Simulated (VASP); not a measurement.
# WSe2 in VASP: single point with LDA

Aim: the single point of WSe2 with LDA.

Everything below comes from runs of VASP 6.6.1. Logs are shortened: lines on timing, memory, paths and dates and some standing lists are left out, and cuts for length are marked.

### 1 The cell of the first run

The cell holds a slab with vacuum, 9 atoms: a = 5.624 Å, b = 5.624 Å, c = 24.660 Å, α = 90.00°, β = 90.00°, γ = 120.00°.

### 2 Single point, LDA

Input file INCAR:

```
SYSTEM = WSe2
  PREC = Accurate
  ENCUT = 400
  EDIFF = 1E-6
  ISMEAR = 0
  SIGMA = 0.04
  LREAL = .False.
  LASPH = .True.
  NELM = 120
  ALGO = Normal
  ISIF = 2
  LWAVE = .False.
  LCHARG = .False.
  LDIPOL = .True.
  IDIPOL = 3
  DIPOL = 0.5 0.5 0.661
  GGA = CA
  NBANDS = 49
  GGA_COMPAT = .False.
  NELMDL = -8
```

Input file KPOINTS:

```
regular mesh
0
Gamma
  9 9 1
  0 0 0
```

Input file POSCAR:

```
WSe2
1.0
    0.0000000284      5.6243888269      0.0000000000
   -4.8708636190     -2.8121943889      0.0000000000
    0.0000000000      0.0000000000     24.6598223027
Se W
6 3
Direct
    0.8333333333      0.1666666667      0.5932666086
    0.5000000000      0.5000000000      0.5933552297
    0.1666666667      0.8333333333      0.5937525169
    0.8333333333      0.1666666667      0.7290785685
    0.5000000000      0.5000000000      0.7290499427
    0.1666666667      0.8333333333      0.7288300168
    0.1665278522      0.4990236793      0.6614455866
    0.8324958271      0.8334721478      0.6614455866
    0.5009763207      0.1675041729      0.6614455866
```

Potentials or basis: VASP PAW LDA potentials, release 64 (Se, W_sv).

Command:

```sh
$ cat potpaw_LDA.64/Se/POTCAR potpaw_LDA.64/W_sv/POTCAR > POTCAR
$ mpirun -np 1 vasp_std > vasp.out
```

OUTCAR:

```text
SYSTEM = WSe2
   PREC = Accurate
   ENCUT = 400
   EDIFF = 1E-6
   ISMEAR = 0
   LREAL = .False.
   LASPH = .True.
   NELM = 120
   ISIF = 2
   GGA = CA
   NELMDL = -8

 ion  position               nearest neighbor table
   1  0.833  0.167  0.593-   9 2.52   7 2.52   8 2.52
   2  0.500  0.500  0.593-   8 2.52   9 2.52   7 2.52
   3  0.167  0.833  0.594-   7 2.51   9 2.51   8 2.51
   4  0.833  0.167  0.729-   9 2.51   7 2.51   8 2.51
   5  0.500  0.500  0.729-   8 2.51   9 2.51   7 2.51
   6  0.167  0.833  0.729-   7 2.51   9 2.51   8 2.51
   7  0.167  0.499  0.661-   4 2.51   5 2.51   6 2.51   3 2.51   2 2.52   1 2.52   8 3.24   9 3.24
                             8 3.24   9 3.24   9 3.26   8 3.26
   8  0.832  0.833  0.661-   4 2.51   5 2.51   6 2.51   3 2.51   2 2.52   1 2.52   7 3.24   9 3.24
                             9 3.24   7 3.24   9 3.26   7 3.26
   9  0.501  0.168  0.661-   4 2.51   5 2.51   6 2.51   3 2.51   2 2.52   1 2.52   7 3.24   8 3.24
                             8 3.24   7 3.24   7 3.26   8 3.26

  LATTYP: Found a hexagonal cell.
 ALAT       =     5.6243888269
 C/A-ratio  =     4.3844447924

  Lattice vectors:

 A1 = (   0.0000000284,   5.6243888269,   0.0000000000)
 A2 = (  -4.8708636190,  -2.8121943889,   0.0000000000)
 A3 = (   0.0000000000,   0.0000000000,  24.6598223027)

Analysis of symmetry for initial positions (statically):
=====================================================================
 Subroutine PRICEL returns:
 Original cell was already a primitive cell.

 Routine SETGRP: Setting up the symmetry group for a
 hexagonal supercell.

 Subroutine GETGRP returns: Found  3 space group operations
 (whereof  1 operations were pure point group operations)
 out of a pool of 24 trial point group operations.

The static configuration has the point symmetry C_1 .
 The point group associated with its full space group is C_3 .

Analysis of symmetry for dynamics (positions and initial velocities):
=====================================================================
 Subroutine PRICEL returns:
 Original cell was already a primitive cell.

 Routine SETGRP: Setting up the symmetry group for a
 hexagonal supercell.

 Subroutine GETGRP returns: Found  3 space group operations
 (whereof  1 operations were pure point group operations)
 out of a pool of 24 trial point group operations.

The dynamic configuration has the point symmetry C_1 .
 The point group associated with its full space group is C_3 .
[... 116 lines left out ...]
   EMIN   =  10.00;   EMAX   =-10.00  energy-range for DOS
   EFERMI =   0.00;   METHOD = LEGACY
   ISMEAR =     0;   SIGMA  =   0.04  broadening in eV -4-tet -1-fermi 0-gaus
   EFERMI_NEDOS =   21; number of points for ismear=-14 and -15
   IALGO  =     38    algorithm
   IMIX   =      4    mixing-type and parameters
     AMIX     =   0.40;   BMIX     =  1.00
     AMIX_MAG =   1.60;   BMIX_MAG =  1.00
  volume/ion in A,a.u.               =      75.06       506.55
  Fermi-wavevector in a.u.,A,eV,Ry     =   0.797167  1.506427  8.646164  0.635475
  Thomas-Fermi vector in A             =   1.903832
   LORBIT       =      0    0 simple, 1 ext, 2 COOP (PROOUT), +10 PAW based schemes
   GGA     = CA    functional components
   LHFCALC =     F    Hartree Fock is set to
   AEXX    =    0.0000 exact exchange contribution
   IVDW    =     0    specifies the selected vdW correction
   LEPSILON=     F    determine dielectric tensor
   LRPA    =     F    only Hartree local field effects (RPA)
 non-spin polarized calculation
 Gauss-broadening in eV      SIGMA  =   0.04
  energy-cutoff  :      400.00
  volume of cell :      675.57
 maximum number of plane-waves:     12306
 NGX is ok and might be reduce to    40
   NGX = 19   NGY = 19   NGZ = 81

 dipolmoment           0.000000      0.000000     -0.000001 electrons x Angstroem

 number of electron      78.0000000 magnetization

 dipolmoment           0.000000      0.000000      0.001610 electrons x Angstroem

 Free energy of the ion-electron system (eV)
  ---------------------------------------------------
  ext. energy  EPLUGINS =         0.00000000
  ---------------------------------------------------
  free energy    TOTEN  =       -72.37054892 eV

  energy without entropy =      -72.37054892  energy(sigma->0) =      -72.37054892

 E-fermi :  -1.9566     XC(G=0):  -3.3667

 val. band max:       -2.3207481526   @ k =   0.0000   0.0000   0.0000
 cond. band min:      -0.6440537894   @ k =   0.4444   0.0000   0.0000
 fundamental gap:      1.6766943632
 Fermi energy:        -1.9565894074

 k-point     1 :       0.0000    0.0000    0.0000
  band No.  band energies     occupation
      1     -75.8078      2.00000
      2     -75.7931      2.00000
      3     -75.7931      2.00000
      4     -40.3844      2.00000
      5     -40.3778      2.00000
      6     -40.3557      2.00000
[... 769 lines left out ...]
     48       1.0187      0.00000
     49       2.1114      0.00000

------------------------ aborting loop because EDIFF is reached ----------------------------------------

 vacuum level on the upper side and lower side of the slab       (xc-potential included)        -0.005        -0.015

  FORCE on cell =-STRESS in cart. coord.  units (eV):
  Direction    XX          YY          ZZ          XY          YZ          ZX
  --------------------------------------------------------------------------------------
  -------------------------------------------------------------------------------------
  Total        0.3116110      0.3116110     -0.1655783     -0.0000000     -0.0000000      0.0000000
  in kB        0.7390130      0.7390130     -0.3926835     -0.0000001     -0.0000000      0.0000000
  external PRESSURE =       0.3617808 kB  Pullay stress =       0.0000000 kB

 VOLUME and BASIS-vectors are now :
 -----------------------------------------------------------------------------
  energy-cutoff  :      400.00
  volume of cell :      675.57
      direct lattice vectors                 reciprocal lattice vectors
     0.000000028  5.624388827  0.000000000    -0.102651200  0.177797096  0.000000000
    -4.870863619 -2.812194389  0.000000000    -0.205302402  0.000000001  0.000000000
     0.000000000  0.000000000 24.659822303     0.000000000  0.000000000  0.040551793

 POSITION                                       TOTAL-FORCE (eV/Angst)
 -----------------------------------------------------------------------------------
     -0.81181      4.21829     14.62985         0.000000      0.000000      0.123672
     -2.43543      1.40610     14.63203         0.000000      0.000000      0.106513
     -4.05905     -1.40610     14.64183         0.000000      0.000000      0.046446
     -0.81181      4.21829     17.97895         0.000000      0.000000      0.075671
     -2.43543      1.40610     17.97824         0.000000      0.000000      0.074332
     -4.05905     -1.40610     17.97282         0.000000      0.000000      0.077228
     -2.43068     -0.46673     16.31113        -0.024635     -0.011347     -0.167954
     -4.05973      2.33839     16.31113         0.002490      0.027008     -0.167954
     -0.81589      2.34663     16.31113         0.022144     -0.015661     -0.167954
 -----------------------------------------------------------------------------------
    total drift:                                0.000007     -0.000004      0.001722

  FREE ENERGIE OF THE ION-ELECTRON SYSTEM (eV)
  ---------------------------------------------------
  free  energy   TOTEN  =       -72.3705489244 eV

  energy  without entropy=      -72.3705489244  energy(sigma->0) =      -72.37054892

 vacuum level on the upper side and lower side of the slab         3.035         3.025
```

Run time: 14 min. Hardware: 1 thread of Intel Xeon Platinum 8375C at 2.90GHz (Ice Lake), shared host; peak memory 0.57 GiB.

Results:

* Free energy: -72.3705 eV
* Largest force: 0.170 eV/Å
* Band gap on the k mesh: 1.68 eV

Forces on the atoms (eV/Å):
```
Se   0.000  0.000  0.124
Se   0.000  0.000  0.107
Se   0.000  0.000  0.046
Se   0.000  0.000  0.076
Se   0.000  0.000  0.074
Se   0.000  0.000  0.077
W   -0.025 -0.011 -0.168
W    0.002  0.027 -0.168
W    0.022 -0.016 -0.168
```

Levels at points of the mesh, in eV from the valence-band top:
```
           k point  band 35  band 36  band 37  band 38  band 39  band 40  band 41  band 42  band 43  band 44
(0.00, 0.00, 0.00)    -1.14    -1.14    -0.46     0.00     0.00     1.76     1.76     2.79     2.79     3.14
```

Caveat: spin-orbit coupling is left out, which moves the levels of the heavy elements.
